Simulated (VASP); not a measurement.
# BAs (F-43m) in VASP: single point with LDA

Aim: the single point of BAs with LDA.

All numbers are computed with VASP 6.6.1; they aren't measurements. Logs are shortened: lines on timing, memory, paths and dates and some standing lists are left out, and cuts for length are marked.

**1. The cell of the first run**

The structure is cubic, space group F-43m (No. 216). The conventional cell has a = 4.733 Å, b = 4.733 Å, c = 4.733 Å, α = 90.00°, β = 90.00°, γ = 90.00°. Within 2.7 Å of B (site symmetry -43m) lie 4 As at 2.05 Å. Within 2.7 Å of As (site symmetry -43m) lie 4 B at 2.05 Å.

**2. Single point, LDA**

Contents of INCAR:

```
SYSTEM = BAs
PREC = Accurate
ENCUT = 560
EDIFF = 1E-6
ISMEAR = 0
SIGMA = 0.05
LREAL = .FALSE.
LASPH = .TRUE.
NELM = 120
ALGO = Normal
ISIF = 2
LWAVE = .FALSE.
LCHARG = .FALSE.
GGA = CA
NBANDS = 16
GGA_COMPAT = .FALSE.
```

Contents of KPOINTS:

```
regular mesh
0
G
  6 6 6
  0 0 0
```

Contents of POSCAR:

```
BAs
1.0
    0.0000000000      2.3662960400      2.3662960400
    2.3662960400      0.0000000000      2.3662960400
    2.3662960400      2.3662960400      0.0000000000
B As
1 1
Direct
    0.0000000000      0.0000000000      0.0000000000
    0.2500000000      0.2500000000      0.2500000000
```

Potentials or basis: VASP PAW LDA potentials, release 64 (B, As_d).

Run with:

```sh
$ cat potpaw_LDA.64/B/POTCAR potpaw_LDA.64/As_d/POTCAR > POTCAR
$ mpirun -np 1 vasp_std > vasp.out
```

OUTCAR:

```text
SYSTEM = BAs
   PREC = Accurate
   ENCUT = 560
   EDIFF = 1E-6
   ISMEAR = 0
   LREAL = .FALSE.
   LASPH = .TRUE.
   NELM = 120
   ISIF = 2
   GGA = CA

 ion  position               nearest neighbor table
   1  0.000  0.000  0.000-   2 2.05   2 2.05   2 2.05   2 2.05
   2  0.250  0.250  0.250-   1 2.05   1 2.05   1 2.05   1 2.05

  LATTYP: Found a face centered cubic cell.
 ALAT       =     4.7325920800

  Lattice vectors:

 A1 = (   0.0000000000,   2.3662960400,   2.3662960400)
 A2 = (   2.3662960400,   0.0000000000,   2.3662960400)
 A3 = (   2.3662960400,   2.3662960400,   0.0000000000)

Analysis of symmetry for initial positions (statically):
=====================================================================
 Subroutine PRICEL returns:
 Original cell was already a primitive cell.

 Routine SETGRP: Setting up the symmetry group for a
 face centered cubic supercell.

 Subroutine GETGRP returns: Found 24 space group operations
 (whereof 24 operations were pure point group operations)
 out of a pool of 48 trial point group operations.

The static configuration has the point symmetry T_d .

Analysis of symmetry for dynamics (positions and initial velocities):
=====================================================================
 Subroutine PRICEL returns:
 Original cell was already a primitive cell.

 Routine SETGRP: Setting up the symmetry group for a
 face centered cubic supercell.

 Subroutine GETGRP returns: Found 24 space group operations
 (whereof 24 operations were pure point group operations)
 out of a pool of 48 trial point group operations.

The dynamic configuration has the point symmetry T_d .

 Subroutine INISYM returns: Found 24 space group operations
 (whereof 24 operations are pure point group operations),
 and found     1 'primitive' translations

----------------------------------------------------------------------------------------

                                     Primitive cell

  volume of cell :      26.4995

  direct lattice vectors                    reciprocal lattice vectors
     0.000000000  2.366296040  2.366296040    -0.211300696  0.211300696  0.211300696
     2.366296040  0.000000000  2.366296040     0.211300696 -0.211300696  0.211300696
     2.366296040  2.366296040  0.000000000     0.211300696  0.211300696 -0.211300696

  length of vectors
     3.346447952  3.346447952  3.346447952     0.365983541  0.365983541  0.365983541

  position of ions in fractional coordinates (direct lattice)
     0.000000000  0.000000000  0.000000000
     0.250000000  0.250000000  0.250000000

  ion indices of the primitive-cell ions
   primitive index   ion index
                 1           1
                 2           2

----------------------------------------------------------------------------------------

 KPOINTS: regular mesh

Automatic generation of k-mesh.
 Grid dimensions read from file:
 generate k-points for:    6    6    6

 Generating k-lattice:

  Cartesian coordinates                     Fractional coordinates (reciprocal lattice)
    -0.035216783  0.035216783  0.035216783     0.166666667  0.000000000  0.000000000
     0.035216783 -0.035216783  0.035216783     0.000000000  0.166666667  0.000000000
     0.035216783  0.035216783 -0.035216783     0.000000000  0.000000000  0.166666667

  Length of vectors
     0.060997257  0.060997257  0.060997257

  Shift w.r.t. Gamma in fractional coordinates (k-lattice)
     0.000000000  0.000000000  0.000000000

 Subroutine IBZKPT returns following result:
 ===========================================

 Found     16 irreducible k-points:

 Following reciprocal coordinates:
            Coordinates               Weight
  0.000000  0.000000  0.000000      1.000000
  0.166667  0.000000  0.000000      8.000000
  0.333333  0.000000  0.000000      8.000000
  0.500000  0.000000  0.000000      4.000000
  0.166667  0.166667  0.000000      6.000000
  0.333333  0.166667  0.000000     24.000000
[... 8 lines left out ...]
 -0.333333  0.333333  0.166667     24.000000
 -0.333333  0.500000  0.166667     12.000000
   k-points           NKPTS =     16   k-points in BZ     NKDIM =     16   number of bands    NBANDS=     16
   number of dos      NEDOS =    301   number of ions     NIONS =      2
   total plane-waves  NPLWV =  21952
   dimension x,y,z NGX =    28 NGY =   28 NGZ =   28
   dimension x,y,z NGXF=    56 NGYF=   56 NGZF=   56
   ions per type =               1   1
   NGX,Y,Z   is equivalent  to a cutoff of  13.91, 13.91, 13.91 a.u.
   NGXF,Y,Z  is equivalent  to a cutoff of  27.82, 27.82, 27.82 a.u.
 SYSTEM =  BAs
   PREC   = accura    normal or accurate (medium, high low for compatibility)
   ISTART =      0    job   : 0-new  1-cont  2-samecut
   ICHARG =      2    charge: 1-file 2-atom 10-const
   ISPIN  =      1    spin polarized calculation?
   LNONCOLLINEAR =      F non collinear calculations
   LSORBIT =      F    spin-orbit coupling
   LASPH  =      T    aspherical Exc in radial PAW
   ENCUT  =  560.0 eV  41.16 Ry    6.42 a.u.   6.46  6.46  6.46*2*pi/ulx,y,z
   NELM   =    120;   NELMIN=  2; NELMDL= -5     # of ELM steps
   EDIFF  = 0.1E-05   stopping-criterion for ELM
   LREAL  =      F    real-space projection
   EDIFFG = 0.1E-04   stopping-criterion for IOM
   NSW    =      0    number of steps for IOM
   IBRION =     -1    ionic relax: 0-MD 1-quasi-New 2-CG
   NFREE  =      0    steps in history (QN), initial steepest desc. (CG)
   ISIF   =      2    stress and relaxation
   ISYM   =      2    0-nonsym 1-usesym 2-fastsym
   POTIM  = 0.5000    time-step for ionic-motion
   TEBEG  =    0.0;   TEEND  =   0.0 temperature during run
   PSTRESS=    0.0 pullay stress
   NELECT =      18.0000    total number of electrons
   NUPDOWN=      -1.0000    fix difference up-down
   EMIN   =  10.00;   EMAX   =-10.00  energy-range for DOS
   EFERMI =   0.00;   METHOD = LEGACY
   ISMEAR =     0;   SIGMA  =   0.05  broadening in eV -4-tet -1-fermi 0-gaus
   EFERMI_NEDOS =   21; number of points for ismear=-14 and -15
   IALGO  =     38    algorithm
   IMIX   =      4    mixing-type and parameters
     AMIX     =   0.40;   BMIX     =  1.00
     AMIX_MAG =   1.60;   BMIX_MAG =  1.00
  volume/ion in A,a.u.               =      13.25        89.41
  Fermi-wavevector in a.u.,A,eV,Ry     =   1.439085  2.719477 28.177217  2.070967
  Thomas-Fermi vector in A             =   2.557980
   LORBIT       =      0    0 simple, 1 ext, 2 COOP (PROOUT), +10 PAW based schemes
   GGA     = CA    functional components
   LHFCALC =     F    Hartree Fock is set to
   AEXX    =    0.0000 exact exchange contribution
   IVDW    =     0    specifies the selected vdW correction
   LEPSILON=     F    determine dielectric tensor
   LRPA    =     F    only Hartree local field effects (RPA)
 non-spin polarized calculation
 Gauss-broadening in eV      SIGMA  =   0.05
  energy-cutoff  :      560.00
  volume of cell :       26.50
 maximum number of plane-waves:       821
 NGX is ok and might be reduce to    28

 number of electron      18.0000004 magnetization

 Free energy of the ion-electron system (eV)
  ---------------------------------------------------
  ext. energy  EPLUGINS =         0.00000000
  ---------------------------------------------------
  free energy    TOTEN  =       -12.92339924 eV

  energy without entropy =      -12.92339924  energy(sigma->0) =      -12.92339924

 E-fermi :   5.4298     XC(G=0): -11.5703

 val. band max:        5.0950704329   @ k =   0.0000   0.0000   0.0000
 cond. band min:       6.3006920322   @ k =   0.3333   0.3333   0.0000
 fundamental gap:      1.2056215993
 Fermi energy:         5.4297998158

 k-point     1 :       0.0000    0.0000    0.0000
  band No.  band energies     occupation
      1     -30.8228      2.00000
      2     -30.8228      2.00000
      3     -30.8228      2.00000
      4     -30.7959      2.00000
      5     -30.7959      2.00000
      6     -10.5409      2.00000
[... 8 lines left out ...]
     15      18.4726      0.00000
     16      18.4726      0.00000

 k-point     2 :       0.1667    0.0000    0.0000
  band No.  band energies     occupation
      1     -30.8219      2.00000
      2     -30.8207      2.00000
      3     -30.8207      2.00000
      4     -30.7957      2.00000
      5     -30.7957      2.00000
      6     -10.0777      2.00000
[... 8 lines left out ...]
     15      16.5784      0.00000
     16      16.5784      0.00000

 k-point     3 :       0.3333    0.0000    0.0000
  band No.  band energies     occupation
      1     -30.8200      2.00000
      2     -30.8172      2.00000
      3     -30.8172      2.00000
      4     -30.7944      2.00000
      5     -30.7944      2.00000
      6      -8.7785      2.00000
[... 8 lines left out ...]
     15      17.3335      0.00000
     16      17.3335      0.00000

 k-point     4 :       0.5000    0.0000    0.0000
  band No.  band energies     occupation
      1     -30.8191      2.00000
      2     -30.8161      2.00000
      3     -30.8161      2.00000
      4     -30.7932      2.00000
      5     -30.7932      2.00000
      6      -7.5827      2.00000
[... 8 lines left out ...]
     15      19.9240      0.00000
     16      19.9240      0.00000

 k-point     5 :       0.1667    0.1667    0.0000
  band No.  band energies     occupation
      1     -30.8243      2.00000
      2     -30.8184      2.00000
      3     -30.8184      2.00000
      4     -30.7974      2.00000
      5     -30.7942      2.00000
      6      -9.9219      2.00000
[... 8 lines left out ...]
     15      16.8579      0.00000
     16      19.1687      0.00000

 k-point     6 :       0.3333    0.1667    0.0000
  band No.  band energies     occupation
      1     -30.8234      2.00000
      2     -30.8149      2.00000
      3     -30.8145      2.00000
      4     -30.7979      2.00000
      5     -30.7927      2.00000
      6      -8.8861      2.00000
[... 8 lines left out ...]
     15      18.5612      0.00000
     16      19.3228      0.00000

 k-point     7 :       0.5000    0.1667    0.0000
  band No.  band energies     occupation
      1     -30.8201      2.00000
      2     -30.8143      2.00000
      3     -30.8130      2.00000
      4     -30.7959      2.00000
      5     -30.7925      2.00000
      6      -7.4186      2.00000
[... 8 lines left out ...]
     15      19.6540      0.00000
     16      20.1119      0.00000

 k-point     8 :      -0.3333    0.1667    0.0000
  band No.  band energies     occupation
      1     -30.8185      2.00000
      2     -30.8160      2.00000
      3     -30.8143      2.00000
      4     -30.7950      2.00000
      5     -30.7940      2.00000
      6      -7.8771      2.00000
[... 8 lines left out ...]
     15      17.2076      0.00000
     16      20.2063      0.00000

 k-point     9 :      -0.1667    0.1667    0.0000
  band No.  band energies     occupation
      1     -30.8209      2.00000
      2     -30.8182      2.00000
      3     -30.8173      2.00000
      4     -30.7965      2.00000
      5     -30.7942      2.00000
      6      -9.3267      2.00000
[... 8 lines left out ...]
     15      17.3911      0.00000
     16      18.3446      0.00000

 k-point    10 :       0.3333    0.3333    0.0000
  band No.  band energies     occupation
      1     -30.8271      2.00000
      2     -30.8095      2.00000
      3     -30.8095      2.00000
      4     -30.8009      2.00000
      5     -30.7908      2.00000
      6      -8.1488      2.00000
[... 8 lines left out ...]
     15      21.0247      0.00000
     16      21.2626      0.00000

 k-point    11 :       0.5000    0.3333    0.0000
  band No.  band energies     occupation
      1     -30.8254      2.00000
      2     -30.8082      2.00000
      3     -30.8074      2.00000
      4     -30.8007      2.00000
      5     -30.7906      2.00000
      6      -6.8386      2.00000
[... 8 lines left out ...]
     15      21.0734      0.00000
     16      21.6715      0.00000

 k-point    12 :      -0.3333    0.3333    0.0000
  band No.  band energies     occupation
      1     -30.8206      2.00000
      2     -30.8117      2.00000
      3     -30.8092      2.00000
      4     -30.7975      2.00000
      5     -30.7932      2.00000
      6      -6.6266      2.00000
[... 8 lines left out ...]
     15      17.4689      0.00000
     16      22.0965      0.00000

 k-point    13 :       0.5000    0.5000    0.0000
  band No.  band energies     occupation
      1     -30.8285      2.00000
      2     -30.8050      2.00000
      3     -30.8050      2.00000
      4     -30.8028      2.00000
      5     -30.7892      2.00000
      6      -6.2667      2.00000
[... 8 lines left out ...]
     15      22.6785      0.00000
     16      23.3591      0.00000

 k-point    14 :       0.5000    0.3333    0.1667
  band No.  band energies     occupation
      1     -30.8220      2.00000
      2     -30.8137      2.00000
      3     -30.8098      2.00000
      4     -30.7984      2.00000
      5     -30.7922      2.00000
      6      -7.6740      2.00000
[... 8 lines left out ...]
     15      19.1128      0.00000
     16      21.3516      0.00000

 k-point    15 :      -0.3333    0.3333    0.1667
  band No.  band energies     occupation
      1     -30.8186      2.00000
      2     -30.8153      2.00000
      3     -30.8077      2.00000
      4     -30.7976      2.00000
      5     -30.7929      2.00000
      6      -6.6177      2.00000
[... 8 lines left out ...]
     15      19.8343      0.00000
     16      21.5793      0.00000

 k-point    16 :      -0.3333    0.5000    0.1667
  band No.  band energies     occupation
      1     -30.8229      2.00000
      2     -30.8107      2.00000
      3     -30.8052      2.00000
      4     -30.8002      2.00000
      5     -30.7914      2.00000
      6      -6.1391      2.00000
[... 8 lines left out ...]
     15      21.0308      0.00000
     16      21.2719      0.00000

------------------------ aborting loop because EDIFF is reached ----------------------------------------

  FORCE on cell =-STRESS in cart. coord.  units (eV):
  Direction    XX          YY          ZZ          XY          YZ          ZX
  --------------------------------------------------------------------------------------
  -------------------------------------------------------------------------------------
  Total        0.1778590      0.1778590      0.1778590      0.0000000      0.0000000     -0.0000000
  in kB       10.7534855     10.7534855     10.7534855      0.0000000      0.0000000     -0.0000000
  external PRESSURE =      10.7534855 kB  Pullay stress =       0.0000000 kB

 VOLUME and BASIS-vectors are now :
 -----------------------------------------------------------------------------
  energy-cutoff  :      560.00
  volume of cell :       26.50
      direct lattice vectors                 reciprocal lattice vectors
     0.000000000  2.366296040  2.366296040    -0.211300696  0.211300696  0.211300696
     2.366296040  0.000000000  2.366296040     0.211300696 -0.211300696  0.211300696
     2.366296040  2.366296040  0.000000000     0.211300696  0.211300696 -0.211300696

 POSITION                                       TOTAL-FORCE (eV/Angst)
 -----------------------------------------------------------------------------------
      0.00000      0.00000      0.00000        -0.000000     -0.000000     -0.000000
      1.18315      1.18315      1.18315         0.000000      0.000000      0.000000
 -----------------------------------------------------------------------------------
    total drift:                                0.000001      0.000001      0.000001

  FREE ENERGIE OF THE ION-ELECTRON SYSTEM (eV)
  ---------------------------------------------------
  free  energy   TOTEN  =       -12.9233992369 eV

  energy  without entropy=      -12.9233992369  energy(sigma->0) =      -12.92339924
```

It took 6.4 s on 1 thread of AMD EPYC 7R13 (Zen 3), shared host; peak memory 0.11 GiB.

What came out:

```
Free energy            : -12.9234 eV
Pressure               : 1.1 GPa
Band gap on the k mesh : 1.21 eV (least direct gap 3.28 eV)
```
